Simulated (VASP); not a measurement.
# WSO in VASP: further runs

WSO is run at these levels: PBE+D3(BJ); tasks: single point.

All numbers are computed with VASP 6.6.1; they aren't measurements. Logs are shortened: lines on timing, memory, paths and dates and some standing lists are left out, and cuts for length are marked.

**1. The cell of the first run**

The cell holds a slab with vacuum, 3 atoms: a = 2.989 Å, b = 2.989 Å, c = 23.113 Å, α = 90.00°, β = 90.00°, γ = 120.00°.

**2. Single point, PBE+D3(BJ)**

Contents of INCAR:

```
SYSTEM = WSO
PREC     = Accurate       ! precision mode
ENCUT    = 520            ! plane-wave cutoff, eV
EDIFF    = 1E-6           ! SCF threshold, eV
ISMEAR   = 0              ! smearing method
SIGMA    = 0.05           ! smearing width, eV
LREAL    = .False.        ! projectors in reciprocal space
LASPH    = .True.         ! aspherical terms in the spheres
NELM     = 120            ! most SCF steps
ALGO     = Normal         ! electronic algorithm
ISIF     = 2              ! what is computed and relaxed
LWAVE    = .False.        ! write WAVECAR
LCHARG   = .True.         ! write CHGCAR
LDIPOL   = .True.       
IDIPOL   = 3            
DIPOL    = 0.5 0.5 0.516
GGA      = PE             ! functional
IVDW     = 12             ! dispersion correction
LELF     = .True.         ! ELF
LVHAR    = .True.       
LVACPOTAV= .True.       
NBANDS   = 20             ! bands
GGA_COMPAT= .False.      
NELMDL   = -8
```

Contents of KPOINTS:

```
Automatic mesh
0
Gamma
  9 9 1
  0 0 0
```

Contents of POSCAR:

```
WSO
1.0
    2.9885480746      0.0000000000      0.0000000000
   -1.4942740373      2.5881585530      0.0000000000
    0.0000000000      0.0000000000     23.1134452160
W O S
1 1 1
Direct
    0.0000000000      0.0000000000      0.5095002738
    0.3333333333      0.6666666667      0.4588983818
    0.3333333333      0.6666666667      0.5803308460
```

Potentials or basis: VASP PAW PBE potentials, release 64 (W_sv, O, S).

Launch:

```console
$ cat potpaw_PBE.64/W_sv/POTCAR potpaw_PBE.64/O/POTCAR potpaw_PBE.64/S/POTCAR > POTCAR
$ mpirun -np 1 vasp_std > vasp.out
```

OUTCAR:

```text
SYSTEM = WSO
   PREC = Accurate
   ENCUT = 520
   EDIFF = 1E-6
   ISMEAR = 0
   LREAL = .False.
   LASPH = .True.
   NELM = 120
   ISIF = 2
   GGA = PE
   IVDW = 12
   NELMDL = -8
 IVDW          = 12

 ion  position               nearest neighbor table
   1  0.000  0.000  0.510-   2 2.08   2 2.08   2 2.08   3 2.38   3 2.38   3 2.38
   2  0.333  0.667  0.459-   1 2.08   1 2.08   1 2.08
   3  0.333  0.667  0.580-   1 2.38   1 2.38   1 2.38

  LATTYP: Found a hexagonal cell.
 ALAT       =     2.9885480746
 C/A-ratio  =     7.7340048208

  Lattice vectors:

 A1 = (   2.9885480746,   0.0000000000,   0.0000000000)
 A2 = (  -1.4942740373,   2.5881585530,   0.0000000000)
 A3 = (   0.0000000000,   0.0000000000,  23.1134452160)

Analysis of symmetry for initial positions (statically):
=====================================================================
 Subroutine PRICEL returns:
 Original cell was already a primitive cell.

 Routine SETGRP: Setting up the symmetry group for a
 hexagonal supercell.

 Subroutine GETGRP returns: Found  6 space group operations
 (whereof  6 operations were pure point group operations)
 out of a pool of 24 trial point group operations.

The static configuration has the point symmetry C_3v.

Analysis of symmetry for dynamics (positions and initial velocities):
=====================================================================
 Subroutine PRICEL returns:
 Original cell was already a primitive cell.

 Routine SETGRP: Setting up the symmetry group for a
 hexagonal supercell.

 Subroutine GETGRP returns: Found  6 space group operations
 (whereof  6 operations were pure point group operations)
 out of a pool of 24 trial point group operations.

The dynamic configuration has the point symmetry C_3v.

 Subroutine INISYM returns: Found  6 space group operations
 (whereof  6 operations are pure point group operations),
 and found     1 'primitive' translations

----------------------------------------------------------------------------------------

                                     Primitive cell

  volume of cell :     178.7787

  direct lattice vectors                    reciprocal lattice vectors
     2.988548075  0.000000000  0.000000000     0.334610645  0.193187546  0.000000000
    -1.494274037  2.588158553  0.000000000     0.000000000  0.386375092  0.000000000
     0.000000000  0.000000000 23.113445216     0.000000000  0.000000000  0.043264861

  length of vectors
     2.988548075  2.988548075 23.113445216     0.386375092  0.386375092  0.043264861

  position of ions in fractional coordinates (direct lattice)
     0.000000000  0.000000000  0.509500274
     0.333333333  0.666666667  0.458898382
     0.333333333  0.666666667  0.580330846

  ion indices of the primitive-cell ions
   primitive index   ion index
                 1           1
                 2           2
                 3           3

----------------------------------------------------------------------------------------

 KPOINTS: Automatic mesh

Automatic generation of k-mesh.
 Grid dimensions read from file:
 generate k-points for:    9    9    1

 Generating k-lattice:

  Cartesian coordinates                     Fractional coordinates (reciprocal lattice)
     0.037178961  0.021465283  0.000000000     0.111111111  0.000000000  0.000000000
     0.000000000  0.042930566  0.000000000     0.000000000  0.111111111  0.000000000
     0.000000000  0.000000000  0.043264861     0.000000000  0.000000000  1.000000000

  Length of vectors
     0.042930566  0.042930566  0.043264861

  Shift w.r.t. Gamma in fractional coordinates (k-lattice)
     0.000000000  0.000000000  0.000000000

 Subroutine IBZKPT returns following result:
 ===========================================

 Found     12 irreducible k-points:

 Following reciprocal coordinates:
            Coordinates               Weight
  0.000000  0.000000  0.000000      1.000000
  0.111111  0.000000  0.000000      6.000000
  0.222222 -0.000000  0.000000      6.000000
  0.333333  0.000000  0.000000      6.000000
  0.444444 -0.000000  0.000000      6.000000
  0.111111  0.111111  0.000000      6.000000
  0.222222  0.111111  0.000000     12.000000
  0.333333  0.111111  0.000000     12.000000
  0.444444  0.111111  0.000000      6.000000
  0.222222  0.222222  0.000000      6.000000
  0.333333  0.222222  0.000000     12.000000
  0.333333  0.333333  0.000000      2.000000
   k-points           NKPTS =     12   k-points in BZ     NKDIM =     12   number of bands    NBANDS=     20
   number of dos      NEDOS =    301   number of ions     NIONS =      3
   total plane-waves  NPLWV = 103680
   dimension x,y,z NGX =    24 NGY =   24 NGZ =  180
   dimension x,y,z NGXF=    48 NGYF=   48 NGZF=  360
   ions per type =               1   1   1
   NGX,Y,Z   is equivalent  to a cutoff of  13.35, 13.35, 12.95 a.u.
   NGXF,Y,Z  is equivalent  to a cutoff of  26.70, 26.70, 25.89 a.u.
 SYSTEM =  WSO
   PREC   = accura    normal or accurate (medium, high low for compatibility)
   ISTART =      0    job   : 0-new  1-cont  2-samecut
   ICHARG =      2    charge: 1-file 2-atom 10-const
   ISPIN  =      1    spin polarized calculation?
   LNONCOLLINEAR =      F non collinear calculations
   LSORBIT =      F    spin-orbit coupling
   LASPH  =      T    aspherical Exc in radial PAW
   ENCUT  =  520.0 eV  38.22 Ry    6.18 a.u.   5.56  5.56 42.98*2*pi/ulx,y,z
   NELM   =    120;   NELMIN=  2; NELMDL= -8     # of ELM steps
   EDIFF  = 0.1E-05   stopping-criterion for ELM
   LREAL  =      F    real-space projection
   EDIFFG = 0.1E-04   stopping-criterion for IOM
   NSW    =      0    number of steps for IOM
   IBRION =     -1    ionic relax: 0-MD 1-quasi-New 2-CG
   NFREE  =      0    steps in history (QN), initial steepest desc. (CG)
   ISIF   =      2    stress and relaxation
   ISYM   =      2    0-nonsym 1-usesym 2-fastsym
   POTIM  = 0.5000    time-step for ionic-motion
   TEBEG  =    0.0;   TEEND  =   0.0 temperature during run
   PSTRESS=    0.0 pullay stress
   NELECT =      26.0000    total number of electrons
   NUPDOWN=      -1.0000    fix difference up-down
   EMIN   =  10.00;   EMAX   =-10.00  energy-range for DOS
   EFERMI =   0.00;   METHOD = LEGACY
   ISMEAR =     0;   SIGMA  =   0.05  broadening in eV -4-tet -1-fermi 0-gaus
   EFERMI_NEDOS =   21; number of points for ismear=-14 and -15
   IALGO  =     38    algorithm
   IMIX   =      4    mixing-type and parameters
     AMIX     =   0.40;   BMIX     =  1.00
     AMIX_MAG =   1.60;   BMIX_MAG =  1.00
  volume/ion in A,a.u.               =      59.59       402.15
  Fermi-wavevector in a.u.,A,eV,Ry     =   0.860916  1.626895 10.084312  0.741176
  Thomas-Fermi vector in A             =   1.978492
   LORBIT       =      0    0 simple, 1 ext, 2 COOP (PROOUT), +10 PAW based schemes
   GGA     = PE    functional components
   LHFCALC =     F    Hartree Fock is set to
   AEXX    =    0.0000 exact exchange contribution
   IVDW    =    12    specifies the selected vdW correction
   LEPSILON=     F    determine dielectric tensor
   LRPA    =     F    only Hartree local field effects (RPA)
 non-spin polarized calculation
 Gauss-broadening in eV      SIGMA  =   0.05
  energy-cutoff  :      520.00
  volume of cell :      178.78
 maximum number of plane-waves:      4897
 NGX is ok and might be reduce to    24
   NGX = 11   NGY = 11   NGZ = 85

 number of electron      26.0000002 magnetization

 dipolmoment           0.000000      0.000000     -0.073404 electrons x Angstroem

 Free energy of the ion-electron system (eV)
  ---------------------------------------------------
  ext. energy  EPLUGINS =         0.00000000
  ---------------------------------------------------
  free energy    TOTEN  =       -25.84082155 eV

  energy without entropy =      -25.84082155  energy(sigma->0) =      -25.84082155

 E-fermi :  -2.3246     XC(G=0):  -3.1541

 val. band max:       -2.5659454268   @ k =   0.0000   0.0000   0.0000
 cond. band min:      -0.9018557661   @ k =   0.3333   0.3333   0.0000
 fundamental gap:      1.6640896607
 Fermi energy:        -2.3246142167

 k-point     1 :       0.0000    0.0000    0.0000
  band No.  band energies     occupation
      1     -77.4348      2.00000
      2     -41.7424      2.00000
      3     -41.3661      2.00000
      4     -41.3661      2.00000
      5     -22.0537      2.00000
      6     -17.6860      2.00000
[... 12 lines left out ...]
     19       1.9759      0.00000
     20       2.8177      0.00000

 k-point     2 :       0.1111    0.0000    0.0000
  band No.  band energies     occupation
      1     -77.4301      2.00000
      2     -41.7278      2.00000
      3     -41.4445      2.00000
      4     -41.3834      2.00000
      5     -21.9627      2.00000
      6     -17.5457      2.00000
[... 12 lines left out ...]
     19       2.4727      0.00000
     20       3.1198      0.00000

 k-point     3 :       0.2222   -0.0000    0.0000
  band No.  band energies     occupation
      1     -77.4181      2.00000
      2     -41.6923      2.00000
      3     -41.6369      2.00000
      4     -41.4267      2.00000
      5     -21.7595      2.00000
      6     -17.1262      2.00000
[... 12 lines left out ...]
     19       3.6415      0.00000
     20       4.0522      0.00000

 k-point     4 :       0.3333    0.0000    0.0000
  band No.  band energies     occupation
      1     -77.4045      2.00000
      2     -41.8541      2.00000
      3     -41.6461      2.00000
      4     -41.4756      2.00000
      5     -21.5758      2.00000
      6     -16.4980      2.00000
[... 153 lines left out ...]
 k-point    11 :       0.3333    0.2222    0.0000
  band No.  band energies     occupation
      1     -77.3916      2.00000
      2     -41.9143      2.00000
      3     -41.6644      2.00000
      4     -41.6057      2.00000
      5     -21.4223      2.00000
      6     -15.6788      2.00000
[... 12 lines left out ...]
     19       6.6339      0.00000
     20       7.1708      0.00000

 k-point    12 :       0.3333    0.3333    0.0000
  band No.  band energies     occupation
      1     -77.3893      2.00000
      2     -41.8542      2.00000
      3     -41.7716      2.00000
      4     -41.5983      2.00000
      5     -21.3931      2.00000
      6     -15.4944      2.00000
[... 12 lines left out ...]
     19       7.0982      0.00000
     20       8.4136      0.00000

------------------------ aborting loop because EDIFF is reached ----------------------------------------

 Edisp (eV)   -0.69681

 E8    (eV) :    -0.3127

  FORCE on cell =-STRESS in cart. coord.  units (eV):
  Direction    XX          YY          ZZ          XY          YZ          ZX
  --------------------------------------------------------------------------------------
  -------------------------------------------------------------------------------------
  Total       0.20550     0.20550     0.14038    -0.00000     0.00000     0.00000
  in kB       1.84165     1.84165     1.25809    -0.00000     0.00000     0.00000
  external pressure =        1.65 kB  Pullay stress =        0.00 kB

 VOLUME and BASIS-vectors are now :
 -----------------------------------------------------------------------------
  energy-cutoff  :      520.00
  volume of cell :      178.78
      direct lattice vectors                 reciprocal lattice vectors
     2.988548075  0.000000000  0.000000000     0.334610645  0.193187546  0.000000000
    -1.494274037  2.588158553  0.000000000     0.000000000  0.386375092  0.000000000
     0.000000000  0.000000000 23.113445216     0.000000000  0.000000000  0.043264861

 POSITION                                       TOTAL-FORCE (eV/Angst)
 -----------------------------------------------------------------------------------
      0.00000      0.00000     11.77631        -0.000000      0.000000      0.144420
     -0.00000      1.72544     10.60672         0.000000      0.000000     -0.149199
     -0.00000      1.72544     13.41345         0.000000      0.000000      0.004779
 -----------------------------------------------------------------------------------
    total drift:                                0.000000     -0.000000     -0.000743

  FREE ENERGIE OF THE ION-ELECTRON SYSTEM (eV)
  ---------------------------------------------------
  free  energy   TOTEN  =       -26.5376308251 eV

  energy  without entropy=      -26.5376308251  energy(sigma->0) =      -26.53763083

 vacuum level on the upper side and lower side of the slab         2.225         3.943
```

It took 1.9 min on 1 thread of Intel Xeon 8481C, shared host; peak memory 0.33 GiB.

What came out:

```yaml
Free_energy: -26.5376 eV
Largest_force: 0.149 eV/Å
Band_gap_on_the_k_mesh: 1.66 eV (least direct gap 2.41 eV)
Dispersion_energy_per_atom: -0.232 eV
```

Forces in eV/Å, atoms in the order of the input:
```
W    0.000  0.000  0.144
O    0.000  0.000 -0.149
S    0.000  0.000  0.005
```

Levels at points of the mesh, in eV from the valence-band top:
| k point | band 9 | band 10 | band 11 | band 12 | band 13 | band 14 | band 15 | band 16 | band 17 | band 18 |
| --- | --- | --- | --- | --- | --- | --- | --- | --- | --- | --- |
| (0.00, 0.00, 0.00) | -5.13 | -3.52 | -2.15 | -2.15 | 0.00 | 2.41 | 2.41 | 2.96 | 2.96 | 3.85 |

Caveat: spin-orbit coupling is left out, which moves the levels of the heavy elements.

**3. Single point, PBE+D3(BJ)**

This run uses another cell than the first one.

Contents of INCAR:

```
ALGO = Normal
DIPOL = 0.5 0.5 0.500
EDIFF = 1E-6
ENCUT = 520
GGA = PE
GGA_COMPAT = False
IDIPOL = 3
ISIF = 2
ISMEAR = 0
IVDW = 12
LASPH = True
LCHARG = False
LDIPOL = True
LREAL = False
LWAVE = False
NBANDS = 20
NELM = 120
NELMDL = -8
PREC = Accurate
SIGMA = 0.02
```

Contents of KPOINTS:

```
k-points
0
Gamma
  12 12 1
```

Contents of POSCAR:

```
WSO
1.0
    2.9885480746      0.0000000000      0.0000000000
   -1.4942740373      2.5881585530      0.0000000000
    0.0000000000      0.0000000000     32.0000000000
W O S
1 1 1
Direct
    0.0000000000      0.0000000000      0.5048703593
    0.3333333333      0.6666666667      0.5414198611
    0.3333333333      0.6666666667      0.4537097796
```

Potentials or basis: VASP PAW PBE potentials, release 64 (W_sv, O, S).

Launch:

```console
$ cat potpaw_PBE.64/W_sv/POTCAR potpaw_PBE.64/O/POTCAR potpaw_PBE.64/S/POTCAR > POTCAR
$ mpirun -np 1 vasp_std > vasp.out
```

It took 2.8 min on 1 thread of Intel Xeon 8481C, shared host; peak memory 0.44 GiB.

It converged, with:

- Free energy: -26.5371 eV
- Largest force: 0.149 eV/Å
- Band gap on the k mesh: 1.66 eV (least direct gap 2.41 eV)
- Dispersion energy per atom: -0.232 eV

Forces in eV/Å, atoms in the order of the input:
```
W    0.000  0.000 -0.144
O    0.000  0.000  0.149
S    0.000  0.000 -0.005
```

Levels at points of the mesh, in eV from the valence-band top:
| k point | band 9 | band 10 | band 11 | band 12 | band 13 | band 14 | band 15 | band 16 | band 17 | band 18 |
| --- | --- | --- | --- | --- | --- | --- | --- | --- | --- | --- |
| (0.00, 0.00, 0.00) | -5.13 | -3.52 | -2.15 | -2.15 | 0.00 | 2.41 | 2.41 | 2.96 | 2.96 | 3.85 |
| (0.50, 0.00, 0.00) | -5.21 | -5.08 | -3.03 | -2.26 | -1.31 | 2.59 | 3.12 | 3.67 | 4.71 | 6.30 |

Caveat: spin-orbit coupling is left out, which moves the levels of the heavy elements.
